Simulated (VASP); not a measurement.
The system is InAs.

```
CELL_PARAMETERS angstrom
-0.08056 3.05040 3.05040
3.05040 -0.08056 3.05040
3.05040 3.05040 -0.08056
ATOMIC_POSITIONS crystal
In 0.99785 0.99785 0.99785
As 0.25215 0.25215 0.25215
```

This cell differs from its parent crystal: epitaxial 111 strain +2.5%.

Base run:

| Quantity | Value |
| --- | --- |
| Program | VASP 6.6.1 |
| Functional | PBE |
| Potentials or basis | VASP PAW PBE potentials, release 64 (In_d, As) |
| Cutoff | 520 eV |
| k mesh | 8 × 8 × 8 |
| Occupations | fermi-dirac, width 0.02 eV |
| Spin | no spin polarisation |

Its results: band gap on the k mesh 0.20 eV, indirect (least direct gap 0.23 eV); pressure 0.2 GPa; largest force 0.011 eV/Å.

Question: The run is repeated on the same cell with these changes: functional from PBE to r2SCAN. What comes out?

Answer: Band gap on the k mesh 0.22 eV, indirect (least direct gap 0.25 eV); pressure -1.8 GPa; largest force 0.010 eV/Å.

Caveats: spin-orbit coupling is left out, which moves the levels of the heavy elements; the PAW data sets were made with another functional, which shifts forces and pressure a little (some runs).

A k mesh can miss the band edges.

Wall-clock times with 2 atoms in the input: PBE single point, 34 s; r2SCAN single point, 2.1 min. They ran on one MPI rank of Intel Xeon 6975P-C. Launch command: `mpirun -np 1 vasp_std > vasp.out`. Each time covers all that its run computed. The hosts were shared, so the times are rough.
